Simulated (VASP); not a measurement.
## PaGeRh: relaxation of shape and atoms at fixed volume with PBEsol

Crystal: PaGeRh.

```
CELL_PARAMETERS angstrom
4.32148 0.00000 0.00000
-2.16074 3.74251 0.00000
0.00000 0.00000 3.45197
ATOMIC_POSITIONS crystal
Pa 0.00000 0.00000 0.00000
Rh 0.66667 0.33333 0.50000
Ge 0.33333 0.66667 0.50000
```

```json
{"Program": "VASP 6.6.1", "Task": "relaxation of shape and atoms at fixed volume", "Functional": "PBEsol", "Potentials or basis": "VASP PAW PBE potentials, release 64 (Pa, Rh_pv, Ge_d)", "Cutoff": "600 eV", "k mesh": "8 × 8 × 10", "Occupations": "gaussian, width 0.05 eV", "Spin": "collinear spin", "Starting moments": "[0.05, 0.0, 0.0] μB", "Dipole correction": "no", "Further INCAR settings": "ALGO = Normal; EDIFF = 1e-06; IBRION = 2; EDIFFG = -0.01; NSW = 60; ISIF = 4"}
```

```json
{
 "Energy gained by relaxing": "3.2 meV/atom",
 "Ionic steps": "3",
 "Pressure after relaxing": "-1.4 GPa",
 "Band gap on the k mesh": "zero (filled and empty bands overlap)",
 "Net moment": "0.00 μB per cell",
 "Valence electrons inside the program's atomic spheres": "Pa 10.71; Rh 13.94; Ge 12.52"
}
```

The path:
| step | energy change (eV) | largest force (eV/Å) | pressure (GPa) | volume (Å³) |
| --- | --- | --- | --- | --- |
| 1 | 0.0000 | 0.0000 | -0.33 | 55.83 |
| 2 | -0.0087 | 0.0000 | -1.06 | 55.83 |
| 3 | -0.0096 | 0.0000 | -1.36 | 55.83 |

Final structure:
```
Pa Rh Ge
1.0
     4.35852    0.00000    0.00000
    -2.17926    3.77459    0.00000
     0.00000    0.00000    3.39354
Pa Rh Ge
1 1 1
Cartesian
  0.0000 0.0000 3.3935
  2.1793 1.2582 1.6968
  0.0000 2.5164 1.6968
```

Levels at points of the mesh, in eV from the Fermi level:
Spin up:
| k point | band 17 | band 18 | band 19 | band 20 | band 21 | band 22 | band 23 | band 24 | band 25 |
| --- | --- | --- | --- | --- | --- | --- | --- | --- | --- |
| (0.00, 0.00, 0.00) | -2.44 | -2.44 | -1.25 | -0.82 | -0.82 | 0.59 | 0.92 | 0.92 | 1.17 |
| (0.50, 0.00, 0.00) | -2.84 | -2.54 | -2.49 | -0.72 | 0.07 | 0.74 | 0.85 | 0.91 | 0.99 |
| (0.00, 0.00, 0.50) | -3.43 | -3.43 | -0.96 | -0.23 | -0.23 | 0.23 | 0.92 | 1.27 | 1.49 |
| (0.50, 0.00, 0.50) | -2.89 | -2.65 | -1.78 | -1.26 | -0.47 | 0.12 | 0.71 | 0.99 | 1.03 |
Spin down:
```tsv
k point	band 17	band 18	band 19	band 20	band 21	band 22	band 23	band 24	band 25
(0.00, 0.00, 0.00)	-2.44	-2.44	-1.25	-0.82	-0.82	0.59	0.92	0.92	1.17
(0.50, 0.00, 0.00)	-2.84	-2.54	-2.49	-0.72	0.07	0.74	0.85	0.91	0.99
(0.00, 0.00, 0.50)	-3.43	-3.43	-0.96	-0.23	-0.23	0.23	0.92	1.27	1.49
(0.50, 0.00, 0.50)	-2.89	-2.65	-1.78	-1.26	-0.47	0.12	0.71	0.99	1.03
```

Run time: 14 min on 1 thread of AMD EPYC 7R43 64-Core Processor (Zen 3) (shared host), peak memory 0.33 GiB.

Caveat: the PAW data sets were made with another functional, which shifts forces and pressure a little; spin-orbit coupling is left out, which moves the levels of the heavy elements.
